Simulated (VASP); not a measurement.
# AlN (P6_3mc) in VASP: further runs

AlN is run at these levels: PBE; tasks: relaxation of shape and atoms at fixed volume.

Program: VASP 6.6.1. These are calculated values, not measurements. Logs are shortened: lines on timing, memory, paths and dates and some standing lists are left out, and cuts for length are marked.

## Step 1: The cell of the first run

The structure is hexagonal, space group P6_3mc (No. 186). The conventional cell has a = 3.037 Å, b = 3.037 Å, c = 4.847 Å, α = 90.00°, β = 90.00°, γ = 120.00°. Within 2.4 Å of Al (site symmetry 3m) lie 4 N at 1.84 to 1.86 Å. N (site symmetry 3m) has 4 Al at 1.84 to 1.86 Å within 2.4 Å.

## Step 2: Relaxation of shape and atoms at fixed volume, PBE (9.68 Å³/atom)

Input file INCAR:

```
SYSTEM = AlN
  PREC = Accurate
  ENCUT = 600
  EDIFF = 1E-7
  ISMEAR = 0
  SIGMA = 0.02
  LREAL = .FALSE.
  LASPH = .TRUE.
  NELM = 120
  ALGO = Normal
  ISIF = 4
  LWAVE = .FALSE.
  LCHARG = .FALSE.
  GGA = PE
  IBRION = 2
  NSW = 50
  EDIFFG = -0.01
  GGA_COMPAT = .FALSE.
  NELMIN = 4
```

Input file KPOINTS:

```
regular mesh
0
G
  9 9 6
  0 0 0
```

Input file POSCAR:

```
AlN
1.0
    3.0372621112      0.0000000000      0.0000000000
   -1.5186310556      2.6303461463      0.0000000000
    0.0000000000      0.0000000000      4.8474112365
Al N
2 2
Direct
    0.3333333333      0.6666666667     -0.0014054561
    0.6666666667      0.3333333333      0.4985945439
    0.3333333333      0.6666666667      0.3814054561
    0.6666666667      0.3333333333      0.8814054561
```

Potentials or basis: VASP PAW PBE potentials, release 64 (Al, N).

On the command line:

```
$ cat potpaw_PBE.64/Al/POTCAR potpaw_PBE.64/N/POTCAR > POTCAR
$ mpirun -np 1 vasp_std > vasp.out
```

OUTCAR:

```text
SYSTEM = AlN
   PREC = Accurate
   ENCUT = 600
   EDIFF = 1E-7
   ISMEAR = 0
   LREAL = .FALSE.
   LASPH = .TRUE.
   NELM = 120
   ISIF = 4
   GGA = PE
   IBRION = 2
   NSW = 50
   EDIFFG = -0.01
   NELMIN = 4

 ion  position               nearest neighbor table
   1  0.333  0.667  0.999-   4 1.84   4 1.84   4 1.84   3 1.86   2 2.99   2 2.99   2 2.99   2 2.99
                             2 2.99   2 2.99
   2  0.667  0.333  0.499-   3 1.84   3 1.84   3 1.84   4 1.86   1 2.99   1 2.99   1 2.99   1 2.99
                             1 2.99   1 2.99
   3  0.333  0.667  0.381-   2 1.84   2 1.84   2 1.84   1 1.86
   4  0.667  0.333  0.881-   1 1.84   1 1.84   1 1.84   2 1.86

  LATTYP: Found a hexagonal cell.
 ALAT       =     3.0372621112
 C/A-ratio  =     1.5959805440

  Lattice vectors:

 A1 = (   3.0372621112,   0.0000000000,   0.0000000000)
 A2 = (  -1.5186310556,   2.6303461463,   0.0000000000)
 A3 = (   0.0000000000,   0.0000000000,   4.8474112365)

Analysis of symmetry for initial positions (statically):
=====================================================================
 Subroutine PRICEL returns:
 Original cell was already a primitive cell.

 Routine SETGRP: Setting up the symmetry group for a
 hexagonal supercell.

 Subroutine GETGRP returns: Found 12 space group operations
 (whereof  6 operations were pure point group operations)
 out of a pool of 24 trial point group operations.

The static configuration has the point symmetry C_3v.
 The point group associated with its full space group is C_6v.

Analysis of symmetry for dynamics (positions and initial velocities):
=====================================================================
 Subroutine PRICEL returns:
 Original cell was already a primitive cell.

 Routine SETGRP: Setting up the symmetry group for a
 hexagonal supercell.

 Subroutine GETGRP returns: Found 12 space group operations
 (whereof  6 operations were pure point group operations)
 out of a pool of 24 trial point group operations.

The dynamic configuration has the point symmetry C_3v.
 The point group associated with its full space group is C_6v.

 Subroutine INISYM returns: Found 12 space group operations
 (whereof  6 operations are pure point group operations),
 and found     1 'primitive' translations

----------------------------------------------------------------------------------------

                                     Primitive cell

  volume of cell :      38.7262

  direct lattice vectors                    reciprocal lattice vectors
     3.037262111  0.000000000  0.000000000     0.329243892  0.190089050  0.000000000
    -1.518631056  2.630346146  0.000000000     0.000000000  0.380178100  0.000000000
     0.000000000  0.000000000  4.847411237     0.000000000  0.000000000  0.206295681

  length of vectors
     3.037262111  3.037262111  4.847411237     0.380178100  0.380178100  0.206295681

  position of ions in fractional coordinates (direct lattice)
     0.333333333  0.666666667  0.998594544
     0.666666667  0.333333333  0.498594544
     0.333333333  0.666666667  0.381405456
     0.666666667  0.333333333  0.881405456

  ion indices of the primitive-cell ions
   primitive index   ion index
                 1           1
                 2           2
                 3           3
                 4           4

----------------------------------------------------------------------------------------

 KPOINTS: regular mesh

Automatic generation of k-mesh.
 Grid dimensions read from file:
 generate k-points for:    9    9    6

 Generating k-lattice:

  Cartesian coordinates                     Fractional coordinates (reciprocal lattice)
     0.036582655  0.021121006  0.000000000     0.111111111  0.000000000  0.000000000
     0.000000000  0.042242011  0.000000000     0.000000000  0.111111111  0.000000000
     0.000000000  0.000000000  0.034382613     0.000000000  0.000000000  0.166666667

  Length of vectors
     0.042242011  0.042242011  0.034382613

  Shift w.r.t. Gamma in fractional coordinates (k-lattice)
     0.000000000  0.000000000  0.000000000

 Subroutine IBZKPT returns following result:
 ===========================================

 Found     48 irreducible k-points:

 Following reciprocal coordinates:
            Coordinates               Weight
  0.000000  0.000000  0.000000      1.000000
  0.111111  0.000000  0.000000      6.000000
  0.222222  0.000000  0.000000      6.000000
  0.333333  0.000000  0.000000      6.000000
  0.444444  0.000000  0.000000      6.000000
  0.111111  0.111111  0.000000      6.000000
[... 16 lines left out ...]
  0.333333  0.222222  0.166667     24.000000
  0.333333  0.333333  0.166667      4.000000
 [... further k-points ...]
   k-points           NKPTS =     48   k-points in BZ     NKDIM =     48   number of bands    NBANDS=     12
   number of dos      NEDOS =    301   number of ions     NIONS =      4
   total plane-waves  NPLWV =  23040
   dimension x,y,z NGX =    24 NGY =   24 NGZ =   40
   dimension x,y,z NGXF=    48 NGYF=   48 NGZF=   80
   ions per type =               2   2
   NGX,Y,Z   is equivalent  to a cutoff of  13.14, 13.14, 13.72 a.u.
   NGXF,Y,Z  is equivalent  to a cutoff of  26.27, 26.27, 27.44 a.u.
 SYSTEM =  AlN
   PREC   = accura    normal or accurate (medium, high low for compatibility)
   ISTART =      0    job   : 0-new  1-cont  2-samecut
   ICHARG =      2    charge: 1-file 2-atom 10-const
   ISPIN  =      1    spin polarized calculation?
   LNONCOLLINEAR =      F non collinear calculations
   LSORBIT =      F    spin-orbit coupling
   LASPH  =      T    aspherical Exc in radial PAW
   ENCUT  =  600.0 eV  44.10 Ry    6.64 a.u.   6.07  6.07  9.68*2*pi/ulx,y,z
   NELM   =    120;   NELMIN=  4; NELMDL= -5     # of ELM steps
   EDIFF  = 0.1E-06   stopping-criterion for ELM
   LREAL  =      F    real-space projection
   EDIFFG = -.1E-01   stopping-criterion for IOM
   NSW    =     50    number of steps for IOM
   IBRION =      2    ionic relax: 0-MD 1-quasi-New 2-CG
   NFREE  =      1    steps in history (QN), initial steepest desc. (CG)
   ISIF   =      4    stress and relaxation
   ISYM   =      2    0-nonsym 1-usesym 2-fastsym
   POTIM  = 0.5000    time-step for ionic-motion
   TEBEG  =    0.0;   TEEND  =   0.0 temperature during run
   PSTRESS=    0.0 pullay stress
   NELECT =      16.0000    total number of electrons
   NUPDOWN=      -1.0000    fix difference up-down
   EMIN   =  10.00;   EMAX   =-10.00  energy-range for DOS
   EFERMI =   0.00;   METHOD = LEGACY
   ISMEAR =     0;   SIGMA  =   0.02  broadening in eV -4-tet -1-fermi 0-gaus
   EFERMI_NEDOS =   21; number of points for ismear=-14 and -15
   IALGO  =     38    algorithm
   IMIX   =      4    mixing-type and parameters
     AMIX     =   0.40;   BMIX     =  1.00
     AMIX_MAG =   1.60;   BMIX_MAG =  1.00
  volume/ion in A,a.u.               =       9.68        65.33
  Fermi-wavevector in a.u.,A,eV,Ry     =   1.219307  2.304157 20.227919  1.486710
  Thomas-Fermi vector in A             =   2.354564
   LORBIT       =      0    0 simple, 1 ext, 2 COOP (PROOUT), +10 PAW based schemes
   GGA     = PE    functional components
   LHFCALC =     F    Hartree Fock is set to
   AEXX    =    0.0000 exact exchange contribution
   IVDW    =     0    specifies the selected vdW correction
   LEPSILON=     F    determine dielectric tensor
   LRPA    =     F    only Hartree local field effects (RPA)
 conjugate gradient relaxation of ions
 non-spin polarized calculation
 Gauss-broadening in eV      SIGMA  =   0.02
  energy-cutoff  :      600.00
  volume of cell :       38.73
 maximum number of plane-waves:      1317
   NGX = 13   NGY = 13   NGZ = 19

--------------------------------------- Ionic step        1  -------------------------------------------

 number of electron      16.0000000 magnetization

 Free energy of the ion-electron system (eV)
  ---------------------------------------------------
  ext. energy  EPLUGINS =         0.00000000
  ---------------------------------------------------
  free energy    TOTEN  =       -29.54254963 eV

  energy without entropy =      -29.54254963  energy(sigma->0) =      -29.54254963

------------------------ aborting loop because EDIFF is reached ----------------------------------------

  FORCE on cell =-STRESS in cart. coord.  units (eV):
  Direction    XX          YY          ZZ          XY          YZ          ZX
  --------------------------------------------------------------------------------------
  -------------------------------------------------------------------------------------
  Total        5.2825685      5.2825685      5.1513306      0.0000000      0.0000000      0.0000000
  in kB      218.5499336    218.5499336    213.1203720      0.0000000      0.0000000      0.0000000
  external PRESSURE =     216.7400797 kB  Pullay stress =       0.0000000 kB
[... 175 lines left out ...]
  energy  without entropy=      -29.5427090210  energy(sigma->0) =      -29.54270902

--------------------------------------- Ionic step        6  -------------------------------------------

 number of electron      15.9999999 magnetization

 Free energy of the ion-electron system (eV)
  ---------------------------------------------------
  ext. energy  EPLUGINS =         0.00000000
  ---------------------------------------------------
  free energy    TOTEN  =       -29.54276545 eV

  energy without entropy =      -29.54276545  energy(sigma->0) =      -29.54276545

 E-fermi :   7.1069     XC(G=0): -11.2442

 val. band max:        6.9619227714   @ k =   0.0000   0.0000   0.0000
 cond. band min:      11.8025604375   @ k =   0.0000   0.0000   0.0000
 fundamental gap:      4.8406376661
 Fermi energy:         7.1068573290

 k-point     1 :       0.0000    0.0000    0.0000
  band No.  band energies     occupation
      1      -8.7534      2.00000
      2      -6.3351      2.00000
      3       0.5880      2.00000
      4       5.9647      2.00000
      5       5.9647      2.00000
      6       6.6503      2.00000
      7       6.6503      2.00000
      8       6.9619      2.00000
      9      11.8026      0.00000
     10      14.1855      0.00000
     11      18.2040      0.00000
     12      18.5449      0.00000
[... 331 lines left out ...]
 k-point    24 :       0.3333    0.3333    0.1667
  band No.  band energies     occupation
      1      -5.9687      2.00000
      2      -5.9687      2.00000
      3       1.8532      2.00000
      4       2.5742      2.00000
      5       2.5742      2.00000
      6       4.0301      2.00000
      7       4.9751      2.00000
      8       4.9751      2.00000
      9      12.4753      0.00000
     10      15.5310      0.00000
     11      16.5138      0.00000
     12      16.5138      0.00000

 [... further k-points ...]

------------------------ aborting loop because EDIFF is reached ----------------------------------------

  FORCE on cell =-STRESS in cart. coord.  units (eV):
  Direction    XX          YY          ZZ          XY          YZ          ZX
  --------------------------------------------------------------------------------------
  -------------------------------------------------------------------------------------
  Total        5.2227069      5.2227069      5.2227083      0.0000000      0.0000000      0.0000000
  in kB      216.0733435    216.0733436    216.0734023      0.0000000      0.0000000      0.0000000
  external PRESSURE =     216.0733631 kB  Pullay stress =       0.0000000 kB
[... 19 lines left out ...]
  FREE ENERGIE OF THE ION-ELECTRON SYSTEM (eV)
  ---------------------------------------------------
  free  energy   TOTEN  =       -29.5427654543 eV

  energy  without entropy=      -29.5427654543  energy(sigma->0) =      -29.54276545

 reached required accuracy - stopping structural energy minimisation
```

It took 49 s on 1 thread of Intel Xeon (Emerald Rapids), shared host; peak memory 0.17 GiB.

What came out:

```
Free energy               : -29.5428 eV
Energy gained by relaxing : 0.1 meV/atom
Ionic steps               : 6
Pressure after relaxing   : 21.6 GPa
Band gap on the k mesh    : 4.84 eV
```

Step by step:
```
step  energy change (eV)  largest force (eV/Å)  pressure (GPa)  volume (Å³)
   1              0.0000                0.0176           21.67        38.73
   2             -0.0002                0.0186           21.64        38.73
   3             -0.0002                0.0192           21.62        38.73
   4             -0.0002                0.0195           21.61        38.73
   5             -0.0002                0.0294           21.60        38.73
   6             -0.0002                0.0002           21.61        38.73
```

Final structure:
```yaml
crystal:
  lattice:
    - [3.04033, 0.00000, 0.00000]
    - [-1.52017, 2.63301, 0.00000]
    - [0.00000, 0.00000, 4.83762]
  atoms:
    - { symbol: Al, position: [0.33333, 0.66667, 0.99813] }
    - { symbol: Al, position: [0.66667, 0.33333, 0.49813] }
    - { symbol: N, position: [0.33333, 0.66667, 0.38187] }
    - { symbol: N, position: [0.66667, 0.33333, 0.88187] }
```

Levels at points of the mesh, in eV from the valence-band top:
| k point | band 6 | band 7 | band 8 | band 9 | band 10 | band 11 |
| --- | --- | --- | --- | --- | --- | --- |
| (0.00, 0.00, 0.00) | -0.31 | -0.31 | 0.00 | 4.84 | 7.22 | 11.24 |
| (0.00, 0.00, 0.50) | -0.66 | -0.66 | -0.66 | 7.07 | 7.07 | 10.93 |

A k mesh can miss the band edges.

[end of part 1 of 2]
